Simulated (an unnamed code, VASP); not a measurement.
# One calculation of SnTe, two programs

The input POSCAR:

```
SnTe
1.0
    0.0000000000      3.3488223045      3.1772744082
    3.3488223045      0.0000000000      3.1772744082
    3.3488223045      3.3488223045      0.0000000000
Sn Te
1 1
Direct
    0.0000000000      0.0000000000      0.0000000000
    0.5000000000      0.5000000000      0.5000000000
```

INCAR.step1

```
SYSTEM = SnTe
PREC = Accurate ; ENCUT = 520
EDIFF = 1E-5 ; ISMEAR = 0
SIGMA = 0.01 ; LREAL = .FALSE.
LASPH = .TRUE. ; NELM = 100
ALGO = Normal ; ISIF = 2
LWAVE = .TRUE. ; LCHARG = .FALSE.
GGA = PE ; NBANDS = 17
KPAR = 2
```

File INCAR.step2:

```
SYSTEM = SnTe
PREC = Accurate ; ENCUT = 520
EDIFF = 1E-6 ; ISMEAR = 0
SIGMA = 0.01 ; LREAL = .FALSE.
LASPH = .TRUE. ; NELM = 100
ALGO = Normal ; ISIF = 2
LWAVE = .FALSE. ; LCHARG = .FALSE.
GGA = PE ; LHFCALC = .TRUE.
HFSCREEN = 0.2079 ; PRECFOCK = Normal
ISTART = 1 ; NBANDS = 17
KPAR = 2
```

The input KPOINTS:

```
regular mesh
0
G
  6 6 6
  0 0 0
```

Input for the unnamed code:

```yaml
crystal:
  lattice:
    - [0.0, 3.3488223045, 3.1772744082]
    - [3.3488223045, 0.0, 3.1772744082]
    - [3.3488223045, 3.3488223045, 0.0]
  atoms:
    - { symbol: Sn, position: [0.0, 0.0, 0.0] }
    - { symbol: Te, position: [0.5, 0.5, 0.5] }
kpoints:
  mp_grid: { grid: [6, 6, 6] }
  band_path:
    path:
      - [0.0, 0.0, 0.0]
      - [0.5, 0.0, 0.5]
      - [0.625, 0.25, 0.625]
      - [0.375, 0.375, 0.75]
      - [0.5, 0.5, 0.5]
      - [0.5, 0.25, 0.75]
      - [0.0, 0.0, 0.5]
    npoints: 1
hamiltonian:
  xc: hse06
scf:
  occupations: { method: fixed }
  n_extra_bands: 4
output:
  forces: true
  stress: true
  eigenvalues: true
```

Change from the starting cell: epitaxial_xy strain +5.0%.

Alike in both runs: task single point; functional HSE06; k mesh 6 × 6 × 6; no spin polarisation.

|  | VASP | unnamed code |
| --- | --- | --- |
| version | VASP 6.6.1 | unnamed code |
| potentials or method | VASP PAW PBE potentials, release 64 (Sn_d, Te) | plane waves, PAW |
| plane-wave cutoff (eV) | 520 | 420 |
| occupations | gaussian, width 0.01 eV | fixed |
| valence electrons in the cell | 20 | 30 |

```tsv
	VASP	unnamed code	unnamed code less VASP
gap on the k mesh at the Fermi level (eV)	0.40	0.44	+0.035
pressure (GPa)	-3.5	-3.3	+0.15
traceless stress, the component that is largest in VASP (GPa)	3.00	3.04	+0.046
```

VASP's potentials hold 20 valence electrons a cell and the unnamed code's 30, so a difference there can come from the potentials and not from the codes. The unnamed code's warnings: stress exchange threshold loose, stress scf threshold loose.

Neither program's run includes spin-orbit coupling.

Time and hardware:

- unnamed code: 42 s of wall time on 4 threads of an AMD EPYC 9R45 (Zen 5), started by `dft run input.yaml --threads 4 --pin off --max-ram 5529MiB --backend cpu --events-out ev --progress --plain --runs-dir out`.

Each time is that of a single run on a shared host, so it is rough. A time includes anything else that the run computed. The unnamed code was a development build. These times show the scale of the cost.
